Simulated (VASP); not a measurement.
A run of VASP 6.6.1:

The input INCAR:

```
SYSTEM = CuSi16
PREC = Accurate
ENCUT = 520
EDIFF = 1E-6
ISMEAR = -1
SIGMA = 0.02
LREAL = Auto
LASPH = .True.
NELM = 150
ALGO = Normal
ISIF = 2
LWAVE = .False.
LCHARG = .False.
ISPIN = 2
MAGMOM = 0 0 0 0 0 0 0 0 0 0 0 0 0 0 0 0 0
LORBIT = 11
LMAXMIX = 4
GGA = PS
NBANDS = 56
```

The input KPOINTS:

```
Automatic mesh
0
Gamma
  2 2 2
  0 0 0
```

File POSCAR:

```
CuSi16
1.0
    0.0000000000      5.4300000000      5.4300000000
    5.4300000000      0.0000000000      5.4300000000
    5.4300000000      5.4300000000      0.0000000000
Si Cu
16 1
Direct
    0.0074614180     -0.0176190608      0.0063428177
    0.1267579190      0.1160221915      0.1257065378
    0.0092699816     -0.0015268877      0.4987504604
    0.1429250460      0.1177883978      0.6180836096
   -0.0095850829      0.4890782689     -0.0106403315
    0.1140458564      0.6127331492      0.1130101289
    0.0074675875      0.5060580110      0.4826578269
    0.1267543278      0.6254279926      0.6163022099
    0.4998059853     -0.0015161142      0.0082093002
    0.6191641805      0.1177619705      0.1418748619
    0.5125431860      0.0112194291      0.5114923573
    0.6362035912      0.1348604972      0.6351378453
    0.4836889503      0.5061051565      0.0063963168
    0.6173529466      0.6254299263      0.1257046961
    0.4998047882      0.5079329650      0.4987600368
    0.6191510129      0.6416033149      0.6180440147
    0.8131430018      0.3118487109      0.8121185083
```

Potentials or basis: VASP PAW PBE potentials, release 64 (Si, Cu).

The run is started by

```sh
$ cat potpaw_PBE.64/Si/POTCAR potpaw_PBE.64/Cu/POTCAR > POTCAR
$ mpirun -np 1 vasp_std > vasp.out
```

Hardware: 1 thread of AMD EPYC 9R45 96-Core Processor (Zen 5), on a shared host.

Q: Estimate the wall time of this run.

A: Run time: 6.5 min on 1 thread of AMD EPYC 9R45 96-Core Processor (Zen 5), with other jobs on the host, peak memory 0.69 GiB. Counts: scf iterations 19, k points 8.
